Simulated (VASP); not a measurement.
# KRu4 (I4/m) in VASP: further runs

KRu4 is run at these levels: PBE; tasks: single point, relaxation of cell and atoms.

All numbers are computed with VASP 6.6.1; they aren't measurements. Logs are shortened: lines on timing, memory, paths and dates and some standing lists are left out, and cuts for length are marked.

### Step 1. The cell of the first run

It takes space group I4/m (No. 87, tetragonal). Conventional cell: a = 6.326 Å, b = 6.326 Å, c = 3.944 Å, α = 90.00°, β = 90.00°, γ = 90.00°. K (site symmetry 4/m) has 12 Ru at 2.81 to 2.83 Å within 3.7 Å. Within 3.7 Å of Ru (site symmetry m) lie 9 Ru at 2.81 to 2.83 Å and 3 K at 2.81 to 2.83 Å.

The cell was generated, and may not be a known phase.

### Step 2. Single point, PBE

INCAR

```
SYSTEM = KRu4
PREC     = Accurate       ! precision mode
ENCUT    = 520            ! plane-wave cutoff, eV
EDIFF    = 1E-6           ! SCF threshold, eV
ISMEAR   = 0              ! smearing method
SIGMA    = 0.1            ! smearing width, eV
LREAL    = .False.        ! projectors in reciprocal space
LASPH    = .True.         ! aspherical terms in the spheres
NELM     = 100            ! most SCF steps
ALGO     = Fast           ! electronic algorithm
ISIF     = 2              ! what is computed and relaxed
LWAVE    = .False.        ! write WAVECAR
LCHARG   = .False.        ! write CHGCAR
GGA      = PE             ! functional
NBANDS   = 40             ! bands
```

KPOINTS

```
regular mesh
0
Gamma
  6 6 6
  0 0 0
```

POSCAR

```
KRu4
1.0
   -3.1630597900      3.1630597900      1.9719802300
    3.1630597900     -3.1630597900      1.9719802300
    3.1630597900      3.1630597900     -1.9719802300
K Ru
1 4
Direct
    0.0000000000      0.0000000000      0.0000000000
    0.6000000200      0.2000000000      0.8000000100
    0.8000000000      0.6000000200      0.4000000200
    0.3999999800      0.8000000000      0.1999999900
    0.2000000000      0.3999999800      0.5999999800
```

Potentials or basis: VASP PAW PBE potentials, release 64 (K_sv, Ru_pv).

Launch:

```sh
$ cat potpaw_PBE.64/K_sv/POTCAR potpaw_PBE.64/Ru_pv/POTCAR > POTCAR
$ mpirun -np 1 vasp_std > vasp.out
```

OUTCAR:

```text
SYSTEM = KRu4
   PREC = Accurate
   ENCUT = 520
   EDIFF = 1E-6
   ISMEAR = 0
   LREAL = .False.
   LASPH = .True.
   NELM = 100
   ISIF = 2
   GGA = PE

 ion  position               nearest neighbor table
   1  0.000  0.000  0.000-   3 2.81   5 2.81   3 2.81   5 2.81   2 2.81   4 2.81   4 2.81   2 2.81
                             3 2.83   5 2.83   4 2.83   2 2.83
   2  0.600  0.200  0.800-   4 2.81   4 2.81   3 2.81   1 2.81   5 2.81   3 2.81   1 2.81   5 2.81
                             1 2.83   4 2.83   5 2.83   3 2.83
   3  0.800  0.600  0.400-   5 2.81   5 2.81   2 2.81   1 2.81   1 2.81   4 2.81   2 2.81   4 2.81
                             1 2.83   4 2.83   2 2.83   5 2.83
   4  0.400  0.800  0.200-   2 2.81   2 2.81   5 2.81   1 2.81   3 2.81   5 2.81   1 2.81   3 2.81
                             1 2.83   2 2.83   3 2.83   5 2.83
   5  0.200  0.400  0.600-   3 2.81   3 2.81   4 2.81   1 2.81   1 2.81   2 2.81   4 2.81   2 2.81
                             1 2.83   2 2.83   4 2.83   3 2.83

  LATTYP: Found a body centered tetragonal cell.
 ALAT       =     6.3261195800
 C/A-ratio  =     0.6234407064

  Lattice vectors:

 A1 = (  -3.1630597900,   3.1630597900,   1.9719802300)
 A2 = (   3.1630597900,  -3.1630597900,   1.9719802300)
 A3 = (   3.1630597900,   3.1630597900,  -1.9719802300)

Analysis of symmetry for initial positions (statically):
=====================================================================
 Subroutine PRICEL returns:
 Original cell was already a primitive cell.

 Routine SETGRP: Setting up the symmetry group for a
 body centered tetragonal supercell.

 Subroutine GETGRP returns: Found  8 space group operations
 (whereof  8 operations were pure point group operations)
 out of a pool of 16 trial point group operations.

The static configuration has the point symmetry C_4h.

Analysis of symmetry for dynamics (positions and initial velocities):
=====================================================================
 Subroutine PRICEL returns:
 Original cell was already a primitive cell.

 Routine SETGRP: Setting up the symmetry group for a
 body centered tetragonal supercell.

 Subroutine GETGRP returns: Found  8 space group operations
 (whereof  8 operations were pure point group operations)
 out of a pool of 16 trial point group operations.

The dynamic configuration has the point symmetry C_4h.

 Subroutine INISYM returns: Found  8 space group operations
 (whereof  8 operations are pure point group operations),
 and found     1 'primitive' translations

----------------------------------------------------------------------------------------

                                     Primitive cell

  volume of cell :      78.9182

  direct lattice vectors                    reciprocal lattice vectors
    -3.163059790  3.163059790  1.971980230     0.000000000  0.158074786  0.253552238
     3.163059790 -3.163059790  1.971980230     0.158074786  0.000000000  0.253552238
     3.163059790  3.163059790 -1.971980230     0.158074786  0.158074786  0.000000000

  length of vectors
     4.888619488  4.888619488  4.888619488     0.298791525  0.298791525  0.223551506

  position of ions in fractional coordinates (direct lattice)
     0.000000000  0.000000000  0.000000000
     0.600000020  0.200000000  0.800000010
     0.800000000  0.600000020  0.400000020
     0.399999980  0.800000000  0.199999990
     0.200000000  0.399999980  0.599999980

  ion indices of the primitive-cell ions
   primitive index   ion index
                 1           1
                 2           2
                 3           3
                 4           4
                 5           5

----------------------------------------------------------------------------------------

 KPOINTS: regular mesh

Automatic generation of k-mesh.
 Grid dimensions read from file:
 generate k-points for:    6    6    6

 Generating k-lattice:

  Cartesian coordinates                     Fractional coordinates (reciprocal lattice)
     0.000000000  0.026345798  0.042258706     0.166666667  0.000000000 -0.000000000
     0.026345798  0.000000000  0.042258706     0.000000000  0.166666667 -0.000000000
     0.026345798  0.026345798  0.000000000     0.000000000  0.000000000  0.166666667

  Length of vectors
     0.049798587  0.049798587  0.037258584

  Shift w.r.t. Gamma in fractional coordinates (k-lattice)
     0.000000000  0.000000000  0.000000000

 Subroutine IBZKPT returns following result:
 ===========================================

 Found     36 irreducible k-points:

 Following reciprocal coordinates:
            Coordinates               Weight
  0.000000  0.000000  0.000000      1.000000
  0.166667 -0.000000  0.000000      8.000000
  0.333333 -0.000000  0.000000      8.000000
  0.500000 -0.000000  0.000000      4.000000
  0.166667  0.166667  0.000000      8.000000
  0.333333  0.166667  0.000000      8.000000
[... 16 lines left out ...]
 -0.333333  0.333333 -0.166667      4.000000
 -0.166667  0.333333  0.166667      8.000000
 [... further k-points ...]
   k-points           NKPTS =     36   k-points in BZ     NKDIM =     36   number of bands    NBANDS=     40
   number of dos      NEDOS =    301   number of ions     NIONS =      5
   total plane-waves  NPLWV =  46656
   dimension x,y,z NGX =    36 NGY =   36 NGZ =   36
   dimension x,y,z NGXF=    72 NGYF=   72 NGZF=   72
   ions per type =               1   4
   NGX,Y,Z   is equivalent  to a cutoff of  12.24, 12.24, 12.24 a.u.
   NGXF,Y,Z  is equivalent  to a cutoff of  24.48, 24.48, 24.48 a.u.
 SYSTEM =  KRu4
   PREC   = accura    normal or accurate (medium, high low for compatibility)
   ISTART =      0    job   : 0-new  1-cont  2-samecut
   ICHARG =      2    charge: 1-file 2-atom 10-const
   ISPIN  =      1    spin polarized calculation?
   LNONCOLLINEAR =      F non collinear calculations
   LSORBIT =      F    spin-orbit coupling
   LASPH  =      T    aspherical Exc in radial PAW
   ENCUT  =  520.0 eV  38.22 Ry    6.18 a.u.   9.09  9.09  9.09*2*pi/ulx,y,z
   NELM   =    100;   NELMIN=  2; NELMDL= -5     # of ELM steps
   EDIFF  = 0.1E-05   stopping-criterion for ELM
   LREAL  =      F    real-space projection
   EDIFFG = 0.1E-04   stopping-criterion for IOM
   NSW    =      0    number of steps for IOM
   IBRION =     -1    ionic relax: 0-MD 1-quasi-New 2-CG
   NFREE  =      0    steps in history (QN), initial steepest desc. (CG)
   ISIF   =      2    stress and relaxation
   ISYM   =      2    0-nonsym 1-usesym 2-fastsym
   POTIM  = 0.5000    time-step for ionic-motion
   TEBEG  =    0.0;   TEEND  =   0.0 temperature during run
   PSTRESS=    0.0 pullay stress
   NELECT =      65.0000    total number of electrons
   NUPDOWN=      -1.0000    fix difference up-down
   EMIN   =  10.00;   EMAX   =-10.00  energy-range for DOS
   EFERMI =   0.00;   METHOD = LEGACY
   ISMEAR =     0;   SIGMA  =   0.10  broadening in eV -4-tet -1-fermi 0-gaus
   EFERMI_NEDOS =   21; number of points for ismear=-14 and -15
   IALGO  =     68    algorithm
   IMIX   =      4    mixing-type and parameters
     AMIX     =   0.40;   BMIX     =  1.00
     AMIX_MAG =   1.60;   BMIX_MAG =  1.00
  volume/ion in A,a.u.               =      15.78       106.51
  Fermi-wavevector in a.u.,A,eV,Ry     =   1.534570  2.899918 32.040448  2.354906
  Thomas-Fermi vector in A             =   2.641480
   LORBIT       =      0    0 simple, 1 ext, 2 COOP (PROOUT), +10 PAW based schemes
   GGA     = PE    functional components
   LHFCALC =     F    Hartree Fock is set to
   AEXX    =    0.0000 exact exchange contribution
   IVDW    =     0    specifies the selected vdW correction
   LEPSILON=     F    determine dielectric tensor
   LRPA    =     F    only Hartree local field effects (RPA)
 non-spin polarized calculation
 RMM-DIIS sequential band-by-band and
 Gauss-broadening in eV      SIGMA  =   0.10
  energy-cutoff  :      520.00
  volume of cell :       78.92
 maximum number of plane-waves:      2160
   NGX = 19   NGY = 19   NGZ = 19

 number of electron      65.0000006 magnetization

 Free energy of the ion-electron system (eV)
  ---------------------------------------------------
  ext. energy  EPLUGINS =         0.00000000
  ---------------------------------------------------
  free energy    TOTEN  =       -31.26613920 eV

  energy without entropy =      -31.22138693  energy(sigma->0) =      -31.24376306

 E-fermi :   8.9256     XC(G=0): -12.7627

 val. band max:        8.9142970935   @ k =  -0.3333   0.5000   0.3333
 cond. band min:       8.9486770205   @ k =  -0.1667  -0.3333   0.1667
 fundamental gap:      0.0343799270
 Fermi energy:         8.9256312538

 k-point     1 :       0.0000    0.0000    0.0000
  band No.  band energies     occupation
      1     -33.7009      2.00000
      2     -33.6520      2.00000
      3     -33.5355      2.00000
      4     -33.5355      2.00000
      5     -33.5294      2.00000
      6     -33.5294      2.00000
[... 32 lines left out ...]
     39      13.5004      0.00000
     40      15.9421      0.00000

 k-point     2 :       0.1667   -0.0000    0.0000
  band No.  band energies     occupation
      1     -33.7192      2.00000
      2     -33.6567      2.00000
      3     -33.6075      2.00000
      4     -33.5821      2.00000
      5     -33.5230      2.00000
      6     -33.4450      2.00000
[... 32 lines left out ...]
     39      13.3265      0.00000
     40      14.7821      0.00000

 k-point     3 :       0.3333   -0.0000    0.0000
  band No.  band energies     occupation
      1     -33.7451      2.00000
      2     -33.6818      2.00000
      3     -33.6398      2.00000
      4     -33.5440      2.00000
      5     -33.5204      2.00000
      6     -33.4207      2.00000
[... 853 lines left out ...]
  band No.  band energies     occupation
      1     -33.7031      2.00000
      2     -33.6532      2.00000
      3     -33.5925      2.00000
      4     -33.5719      2.00000
      5     -33.4963      2.00000
      6     -33.4466      2.00000
[... 32 lines left out ...]
     39      12.0931      0.00000
     40      14.6453      0.00000

 k-point    24 :      -0.1667    0.3333    0.1667
  band No.  band energies     occupation
      1     -33.7072      2.00000
      2     -33.6508      2.00000
      3     -33.6281      2.00000
      4     -33.5871      2.00000
      5     -33.4843      2.00000
      6     -33.4263      2.00000
[... 32 lines left out ...]
     39      11.7304      0.00000
     40      13.4929      0.00000

 [... further k-points ...]

------------------------ aborting loop because EDIFF is reached ----------------------------------------

  FORCE on cell =-STRESS in cart. coord.  units (eV):
  Direction    XX          YY          ZZ          XY          YZ          ZX
  --------------------------------------------------------------------------------------
  -------------------------------------------------------------------------------------
  Total       -0.5839088     -0.5839088      0.5456248     -0.0000003      0.0000000      0.0000000
  in kB      -11.8543644    -11.8543644     11.0771323     -0.0000059      0.0000000      0.0000000
  external PRESSURE =      -4.2105322 kB  Pullay stress =       0.0000000 kB

 VOLUME and BASIS-vectors are now :
 -----------------------------------------------------------------------------
  energy-cutoff  :      520.00
  volume of cell :       78.92
      direct lattice vectors                 reciprocal lattice vectors
    -3.163059790  3.163059790  1.971980230     0.000000000  0.158074786  0.253552238
     3.163059790 -3.163059790  1.971980230     0.158074786  0.000000000  0.253552238
     3.163059790  3.163059790 -1.971980230     0.158074786  0.158074786  0.000000000

 POSITION                                       TOTAL-FORCE (eV/Angst)
 -----------------------------------------------------------------------------------
      0.00000      0.00000      0.00000        -0.000000     -0.000000      0.000000
      1.26522      3.79567      0.00000        -1.294671     -0.519058      0.000000
      0.63261      1.89784      1.97198        -0.519058      1.294671      0.000000
      1.89784     -0.63261      1.97198         1.294671      0.519058     -0.000000
      2.53045      1.26522      0.00000         0.519058     -1.294671      0.000000
 -----------------------------------------------------------------------------------
    total drift:                               -0.000000     -0.000000      0.000000

  FREE ENERGIE OF THE ION-ELECTRON SYSTEM (eV)
  ---------------------------------------------------
  free  energy   TOTEN  =       -31.2661391971 eV

  energy  without entropy=      -31.2213869279  energy(sigma->0) =      -31.24376306
```

It took 4.4 min on 1 thread of Oxide Virtual Turin-like, shared host; peak memory 0.22 GiB.

Results:

```
Free energy            : -31.2661 eV
Pressure               : -0.4 GPa
Largest force          : 1.395 eV/Å
Band gap on the k mesh : zero (an odd number of electrons rules out a gap without spin polarisation)
```

Forces on the atoms (eV/Å):
```
K    0.000  0.000  0.000
Ru  -1.295 -0.519  0.000
Ru  -0.519  1.295  0.000
Ru   1.295  0.519  0.000
Ru   0.519 -1.295  0.000
```

Stress tensor (GPa, compression positive):
```
-1.19  0.00  0.00
 0.00 -1.19  0.00
 0.00  0.00  1.11
```

Levels at points of the mesh, in eV from the Fermi level:
| k point | band 29 | band 30 | band 31 | band 32 | band 33 | band 34 | band 35 | band 36 | band 37 | band 38 |
| --- | --- | --- | --- | --- | --- | --- | --- | --- | --- | --- |
| (0.00, 0.00, 0.00) | -1.70 | -0.79 | -0.79 | -0.07 | 0.07 | 0.25 | 0.25 | 1.38 | 1.50 | 1.97 |
| (0.50, 0.00, 0.00) | -1.35 | -1.04 | -0.79 | -0.37 | -0.08 | 0.33 | 0.65 | 1.01 | 1.08 | 2.28 |
| (0.50, 0.50, 0.00) | -0.75 | -0.67 | -0.42 | -0.29 | -0.02 | 0.38 | 0.88 | 0.92 | 1.30 | 1.42 |
| (0.50, 0.50, 0.50) | -0.55 | -0.10 | 0.23 | 0.31 | 0.62 | 0.62 | 1.10 | 1.28 | 1.28 | 1.88 |

Caveat: forces of over 1 eV/Å act on the atoms, so gaps and moduli don't describe the material at rest.

### Step 3. Single point, PBE

This run uses another cell than the first one, of 16.59 Å³/atom.

INCAR

```
SYSTEM = KRu4
PREC = Accurate
ENCUT = 520
EDIFF = 1E-7
ISMEAR = 0
SIGMA = 0.1
LREAL = .FALSE.
LASPH = .TRUE.
NELM = 60
ALGO = Fast
ISIF = 2
LWAVE = .FALSE.
LCHARG = .FALSE.
GGA = PE
NBANDS = 40
```

KPOINTS

```
Automatic mesh
0
G
  6 6 6
  0 0 0
```

POSCAR

```
KRu4
1.0
   -3.2967256197      3.2967256197      1.9084002075
    3.2967256197     -3.2967256197      1.9084002075
    3.2967256197      3.2967256197     -1.9084002075
K Ru
1 4
Direct
    0.0000000000      0.0000000000      0.0000000000
    0.5924965221      0.1715952685      0.7640917906
    0.8284047315      0.5924965221      0.4209012535
    0.4075034779      0.8284047315      0.2359082094
    0.1715952685      0.4075034779      0.5790987465
```

Potentials or basis: VASP PAW PBE potentials, release 64 (K_sv, Ru_pv).

Launch:

```sh
$ cat potpaw_PBE.64/K_sv/POTCAR potpaw_PBE.64/Ru_pv/POTCAR > POTCAR
$ mpirun -np 1 vasp_std > vasp.out
```

Wall time 7.9 min (1 thread of Oxide Virtual Turin-like, shared host); peak memory 0.26 GiB.

The run converged. Its results:

```yaml
Free_energy: -31.9056 eV
Pressure: 0.4 GPa
Largest_force: 0.035 eV/Å
Band_gap_on_the_k_mesh: zero (an odd number of electrons rules out a gap without spin polarisation)
```

Forces on the atoms (eV/Å):
```
K    0.000  0.000  0.000
Ru  -0.031 -0.016  0.000
Ru  -0.016  0.031  0.000
Ru   0.031  0.016  0.000
Ru   0.016 -0.031  0.000
```

Stress tensor (GPa, compression positive):
```
0.44 0.00 0.00
0.00 0.44 0.00
0.00 0.00 0.34
```

Levels at points of the mesh, in eV from the Fermi level:
```csv
k point,band 29,band 30,band 31,band 32,band 33,band 34,band 35,band 36,band 37,band 38
"(0.00, 0.00, 0.00)",-1.34,-0.84,-0.84,-0.38,-0.01,0.26,0.26,1.27,1.81,2.24
"(0.50, 0.00, 0.00)",-1.38,-1.13,-0.96,-0.68,0.11,0.37,0.81,1.19,1.39,2.00
"(0.50, 0.50, 0.00)",-0.70,-0.58,-0.49,-0.14,0.04,0.16,0.59,1.29,1.43,1.62
"(0.50, 0.50, 0.50)",-0.60,-0.19,0.12,0.52,0.52,0.65,1.05,1.05,1.37,1.84
```

[end of part 1 of 2]

The gap in the log of VASP goes by the Fermi energy; the results here count the filled bands.